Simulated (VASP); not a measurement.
# NaF (Fm-3m) in VASP: single point with PBEsol+D4

Aim: the single point of NaF with PBEsol+D4.

Program: VASP 6.6.1. These are calculated values, not measurements. Logs are shortened: lines on timing, memory, paths and dates and some standing lists are left out, and cuts for length are marked.

### 1 The cell of the first run

It takes space group Fm-3m (No. 225, cubic). Conventional cell: a = 4.616 Å, b = 4.616 Å, c = 4.616 Å, α = 90.00°, β = 90.00°, γ = 90.00°. Within 3.1 Å of Na (site symmetry m-3m) lie 6 F at 2.31 Å. Within 3.1 Å of F (site symmetry m-3m) lie 6 Na at 2.31 Å.

### 2 Single point, PBEsol+D4

Input file INCAR:

```
SYSTEM = NaF
PREC = Accurate ; ENCUT = 600
EDIFF = 1E-6 ; ISMEAR = 0
SIGMA = 0.02 ; LREAL = .False.
LASPH = .True. ; NELM = 120
ALGO = Normal ; ISIF = 2
LWAVE = .False. ; LCHARG = .True.
GGA = PS ; IVDW = 13
LELF = .True. ; LVHAR = .True.
NBANDS = 14 ; GGA_COMPAT = .False.
```

Input file KPOINTS:

```
regular mesh
0
Gamma
  8 8 8
  0 0 0
```

Input file POSCAR:

```
NaF
1.0
    0.0000000000      2.3080840786      2.3080840786
    2.3080840786      0.0000000000      2.3080840786
    2.3080840786      2.3080840786      0.0000000000
Na F
1 1
Direct
    0.0000000000      0.0000000000      0.0000000000
    0.5000000000      0.5000000000      0.5000000000
```

Potentials or basis: VASP PAW PBE potentials, release 64 (Na_pv, F).

Started as:

```
cat potpaw_PBE.64/Na_pv/POTCAR potpaw_PBE.64/F/POTCAR > POTCAR
mpirun -np 1 vasp_std > vasp.out
```

OUTCAR:

```text
SYSTEM = NaF
   PREC = Accurate
   ENCUT = 600
   EDIFF = 1E-6
   ISMEAR = 0
   LREAL = .False.
   LASPH = .True.
   NELM = 120
   ISIF = 2
   GGA = PS
   IVDW = 13

 ion  position               nearest neighbor table
   1  0.000  0.000  0.000-   2 2.31   2 2.31   2 2.31   2 2.31   2 2.31   2 2.31
   2  0.500  0.500  0.500-   1 2.31   1 2.31   1 2.31   1 2.31   1 2.31   1 2.31

  LATTYP: Found a face centered cubic cell.
 ALAT       =     4.6161681572

  Lattice vectors:

 A1 = (   0.0000000000,   2.3080840786,   2.3080840786)
 A2 = (   2.3080840786,   0.0000000000,   2.3080840786)
 A3 = (   2.3080840786,   2.3080840786,   0.0000000000)

Analysis of symmetry for initial positions (statically):
=====================================================================
 Subroutine PRICEL returns:
 Original cell was already a primitive cell.

 Routine SETGRP: Setting up the symmetry group for a
 face centered cubic supercell.

 Subroutine GETGRP returns: Found 48 space group operations
 (whereof 48 operations were pure point group operations)
 out of a pool of 48 trial point group operations.

The static configuration has the point symmetry O_h .

Analysis of symmetry for dynamics (positions and initial velocities):
=====================================================================
 Subroutine PRICEL returns:
 Original cell was already a primitive cell.

 Routine SETGRP: Setting up the symmetry group for a
 face centered cubic supercell.

 Subroutine GETGRP returns: Found 48 space group operations
 (whereof 48 operations were pure point group operations)
 out of a pool of 48 trial point group operations.

The dynamic configuration has the point symmetry O_h .

 Subroutine INISYM returns: Found 48 space group operations
 (whereof 48 operations are pure point group operations),
 and found     1 'primitive' translations

----------------------------------------------------------------------------------------

                                     Primitive cell

  volume of cell :      24.5915

  direct lattice vectors                    reciprocal lattice vectors
     0.000000000  2.308084079  2.308084079    -0.216629890  0.216629890  0.216629890
     2.308084079  0.000000000  2.308084079     0.216629890 -0.216629890  0.216629890
     2.308084079  2.308084079  0.000000000     0.216629890  0.216629890 -0.216629890

  length of vectors
     3.264123807  3.264123807  3.264123807     0.375213976  0.375213976  0.375213976

  position of ions in fractional coordinates (direct lattice)
     0.000000000  0.000000000  0.000000000
     0.500000000  0.500000000  0.500000000

  ion indices of the primitive-cell ions
   primitive index   ion index
                 1           1
                 2           2

----------------------------------------------------------------------------------------

 KPOINTS: regular mesh

Automatic generation of k-mesh.
 Grid dimensions read from file:
 generate k-points for:    8    8    8

 Generating k-lattice:

  Cartesian coordinates                     Fractional coordinates (reciprocal lattice)
    -0.027078736  0.027078736  0.027078736     0.125000000  0.000000000  0.000000000
     0.027078736 -0.027078736  0.027078736     0.000000000  0.125000000  0.000000000
     0.027078736  0.027078736 -0.027078736     0.000000000  0.000000000  0.125000000

  Length of vectors
     0.046901747  0.046901747  0.046901747

  Shift w.r.t. Gamma in fractional coordinates (k-lattice)
     0.000000000  0.000000000  0.000000000

 Subroutine IBZKPT returns following result:
 ===========================================

 Found     29 irreducible k-points:

 Following reciprocal coordinates:
            Coordinates               Weight
  0.000000  0.000000  0.000000      1.000000
  0.125000  0.000000  0.000000      8.000000
  0.250000  0.000000  0.000000      8.000000
  0.375000  0.000000  0.000000      8.000000
  0.500000  0.000000  0.000000      4.000000
  0.125000  0.125000  0.000000      6.000000
[... 16 lines left out ...]
  0.500000  0.250000  0.125000     48.000000
 -0.375000  0.250000  0.125000     24.000000
 [... further k-points ...]
   k-points           NKPTS =     29   k-points in BZ     NKDIM =     29   number of bands    NBANDS=     14
   number of dos      NEDOS =    301   number of ions     NIONS =      2
   total plane-waves  NPLWV =  21952
   dimension x,y,z NGX =    28 NGY =   28 NGZ =   28
   dimension x,y,z NGXF=    56 NGYF=   56 NGZF=   56
   ions per type =               1   1
   NGX,Y,Z   is equivalent  to a cutoff of  14.26, 14.26, 14.26 a.u.
   NGXF,Y,Z  is equivalent  to a cutoff of  28.52, 28.52, 28.52 a.u.
 SYSTEM =  NaF
   PREC   = accura    normal or accurate (medium, high low for compatibility)
   ISTART =      0    job   : 0-new  1-cont  2-samecut
   ICHARG =      2    charge: 1-file 2-atom 10-const
   ISPIN  =      1    spin polarized calculation?
   LNONCOLLINEAR =      F non collinear calculations
   LSORBIT =      F    spin-orbit coupling
   LASPH  =      T    aspherical Exc in radial PAW
   ENCUT  =  600.0 eV  44.10 Ry    6.64 a.u.   6.52  6.52  6.52*2*pi/ulx,y,z
   NELM   =    120;   NELMIN=  2; NELMDL= -5     # of ELM steps
   EDIFF  = 0.1E-05   stopping-criterion for ELM
   LREAL  =      F    real-space projection
   EDIFFG = 0.1E-04   stopping-criterion for IOM
   NSW    =      0    number of steps for IOM
   IBRION =     -1    ionic relax: 0-MD 1-quasi-New 2-CG
   NFREE  =      0    steps in history (QN), initial steepest desc. (CG)
   ISIF   =      2    stress and relaxation
   ISYM   =      2    0-nonsym 1-usesym 2-fastsym
   POTIM  = 0.5000    time-step for ionic-motion
   TEBEG  =    0.0;   TEEND  =   0.0 temperature during run
   PSTRESS=    0.0 pullay stress
   NELECT =      14.0000    total number of electrons
   NUPDOWN=      -1.0000    fix difference up-down
   EMIN   =  10.00;   EMAX   =-10.00  energy-range for DOS
   EFERMI =   0.00;   METHOD = LEGACY
   ISMEAR =     0;   SIGMA  =   0.02  broadening in eV -4-tet -1-fermi 0-gaus
   EFERMI_NEDOS =   21; number of points for ismear=-14 and -15
   IALGO  =     38    algorithm
   IMIX   =      4    mixing-type and parameters
     AMIX     =   0.40;   BMIX     =  1.00
     AMIX_MAG =   1.60;   BMIX_MAG =  1.00
  volume/ion in A,a.u.               =      12.30        82.98
  Fermi-wavevector in a.u.,A,eV,Ry     =   1.356821  2.564020 25.047825  1.840963
  Thomas-Fermi vector in A             =   2.483792
   LORBIT       =      0    0 simple, 1 ext, 2 COOP (PROOUT), +10 PAW based schemes
   GGA     = PS    functional components
   LHFCALC =     F    Hartree Fock is set to
   AEXX    =    0.0000 exact exchange contribution
   IVDW    =    13    specifies the selected vdW correction
   LEPSILON=     F    determine dielectric tensor
   LRPA    =     F    only Hartree local field effects (RPA)
 non-spin polarized calculation
 Gauss-broadening in eV      SIGMA  =   0.02
  energy-cutoff  :      600.00
  volume of cell :       24.59
 maximum number of plane-waves:       869
 NGX is ok and might be reduce to    28

 number of electron      14.0000005 magnetization

 Free energy of the ion-electron system (eV)
  ---------------------------------------------------
  ext. energy  EPLUGINS =         0.00000000
  ---------------------------------------------------
  free energy    TOTEN  =        -8.76992162 eV

  energy without entropy =       -8.76992162  energy(sigma->0) =       -8.76992162

 E-fermi :  -1.9677     XC(G=0):  -9.3920

 val. band max:       -2.1291262918   @ k =   0.0000   0.0000   0.0000
 cond. band min:       4.0933480115   @ k =   0.0000   0.0000   0.0000
 fundamental gap:      6.2224743033
 Fermi energy:        -1.9677083502

 k-point     1 :       0.0000    0.0000    0.0000
  band No.  band energies     occupation
      1     -21.2064      2.00000
      2     -20.8625      2.00000
      3     -20.8625      2.00000
      4     -20.8625      2.00000
      5      -2.1291      2.00000
      6      -2.1291      2.00000
      7      -2.1291      2.00000
      8       4.0933      0.00000
      9      16.7967      0.00000
     10      16.7967      0.00000
     11      16.7967      0.00000
     12      19.5039      0.00000
     13      21.9047      0.00000
     14      21.9047      0.00000

 k-point     2 :       0.1250    0.0000    0.0000
  band No.  band energies     occupation
      1     -21.3823      2.00000
      2     -20.8643      2.00000
      3     -20.8643      2.00000
      4     -20.6650      2.00000
      5      -2.4362      2.00000
      6      -2.1684      2.00000
      7      -2.1684      2.00000
      8       4.6485      0.00000
      9      15.0115      0.00000
     10      17.0402      0.00000
     11      17.0402      0.00000
     12      21.3347      0.00000
     13      21.3347      0.00000
     14      21.4753      0.00000

 k-point     3 :       0.2500    0.0000    0.0000
  band No.  band energies     occupation
      1     -21.6057      2.00000
      2     -20.8689      2.00000
      3     -20.8689      2.00000
      4     -20.3890      2.00000
      5      -3.0588      2.00000
      6      -2.2624      2.00000
      7      -2.2624      2.00000
      8       5.9777      0.00000
      9      12.9147      0.00000
     10      17.5804      0.00000
     11      17.5804      0.00000
     12      20.6693      0.00000
     13      20.6693      0.00000
     14      22.2649      0.00000
[... 324 lines left out ...]
 k-point    23 :       0.5000    0.2500    0.1250
  band No.  band energies     occupation
      1     -21.6232      2.00000
      2     -20.9175      2.00000
      3     -20.8880      2.00000
      4     -20.2881      2.00000
      5      -3.4085      2.00000
      6      -2.6460      2.00000
      7      -2.4377      2.00000
      8       8.4719      0.00000
      9      11.3512      0.00000
     10      15.3059      0.00000
     11      17.1574      0.00000
     12      19.4395      0.00000
     13      21.5324      0.00000
     14      25.7406      0.00000

 k-point    24 :      -0.3750    0.2500    0.1250
  band No.  band energies     occupation
      1     -21.6375      2.00000
      2     -20.9209      2.00000
      3     -20.8956      2.00000
      4     -20.2567      2.00000
      5      -3.4823      2.00000
      6      -2.7265      2.00000
      7      -2.4772      2.00000
      8       9.5593      0.00000
      9      10.5309      0.00000
     10      15.0071      0.00000
     11      16.8558      0.00000
     12      20.0420      0.00000
     13      21.1163      0.00000
     14      25.9587      0.00000

 [... further k-points ...]

------------------------ aborting loop because EDIFF is reached ----------------------------------------

  DFT-D4 for vdW energy calculation

  Edisp (eV):   -0.05988

  FORCE on cell =-STRESS in cart. coord.  units (eV):
  Direction    XX          YY          ZZ          XY          YZ          ZX
  --------------------------------------------------------------------------------------
  -------------------------------------------------------------------------------------
  Total      -0.02068    -0.02068    -0.02068     0.00000     0.00000     0.00000
  in kB      -1.34736    -1.34736    -1.34736     0.00000     0.00000     0.00000
  external pressure =       -1.35 kB  Pullay stress =        0.00 kB

 VOLUME and BASIS-vectors are now :
 -----------------------------------------------------------------------------
  energy-cutoff  :      600.00
  volume of cell :       24.59
      direct lattice vectors                 reciprocal lattice vectors
     0.000000000  2.308084079  2.308084079    -0.216629890  0.216629890  0.216629890
     2.308084079  0.000000000  2.308084079     0.216629890 -0.216629890  0.216629890
     2.308084079  2.308084079  0.000000000     0.216629890  0.216629890 -0.216629890

 POSITION                                       TOTAL-FORCE (eV/Angst)
 -----------------------------------------------------------------------------------
      0.00000      0.00000      0.00000        -0.000000      0.000000     -0.000000
      2.30808      2.30808      2.30808         0.000000     -0.000000      0.000000
 -----------------------------------------------------------------------------------
    total drift:                                0.000000      0.000000      0.000000

  FREE ENERGIE OF THE ION-ELECTRON SYSTEM (eV)
  ---------------------------------------------------
  free  energy   TOTEN  =        -8.8297990699 eV

  energy  without entropy=       -8.8297990699  energy(sigma->0) =       -8.82979907
```

It used 13 s of CPU time on 1 thread of Intel(R) Xeon(R) Processor (Emerald Rapids), with other jobs on the host.

What came out:

```yaml
Free_energy: -8.8298 eV
Pressure: -0.1 GPa
Band_gap_on_the_k_mesh: 6.22 eV
Dispersion_energy_per_atom: -0.030 eV
```

Caveat: the PAW data sets were made with another functional, which shifts forces and pressure a little.
